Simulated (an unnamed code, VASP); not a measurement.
## Two plane-wave programs on HfTeSe

```
CELL_PARAMETERS angstrom
3.82339 0.00000 0.00000
-1.91170 3.31116 0.00000
0.00000 0.00000 24.22670
ATOMIC_POSITIONS crystal
Hf 0.00000 0.00000 0.26293
Hf 0.00000 0.50000 0.54912
Se 0.33333 0.66667 0.32457
Se 0.33333 0.16667 0.61076
Te 0.66667 0.33333 0.18575
Te 0.66667 0.83333 0.47193
```

Alike in both runs: task single point; functional PBE; dispersion D3(BJ); k mesh 9 × 9 × 1; occupations gaussian, width 0.1 eV; no spin polarisation.

|  | VASP | unnamed code |
| --- | --- | --- |
| version | VASP 6.6.1 | unnamed code |
| potentials or method | VASP PAW PBE potentials, release 64 (Hf_pv, Se, Te), cutoff 400 eV | scalar-relativistic, plane waves, PAW |
| valence electrons in the cell | 44 | 116 |

|  | VASP | unnamed code | unnamed code less VASP |
| --- | --- | --- | --- |
| gap on the k mesh at the Fermi level (eV) | none | none | - |
| rms of the force components (eV/Å) | 0.020 | 0.017 | -0.0033 |

A gap of «none» marks a metal or a gap that the smearing closes. VASP's potentials hold 44 valence electrons a cell and the unnamed code's 116, so a difference there can come from the potentials and not from the codes. The unnamed code's warnings: xc potential rough in thin density.

Neither program's run includes spin-orbit coupling.

Cost of the runs:

- unnamed code: 44 s of wall time on 1 thread of an Intel Xeon Platinum 8488C (Sapphire Rapids), started by `dft run input.yaml --threads 1 --pin off --max-ram 3072MiB --backend cpu --events-out ev --progress --plain --runs-dir out`.

Each time is that of a single run on a host shared with other jobs, which can slow it. A run may also have computed things that aren't shown. The unnamed code was a development build.
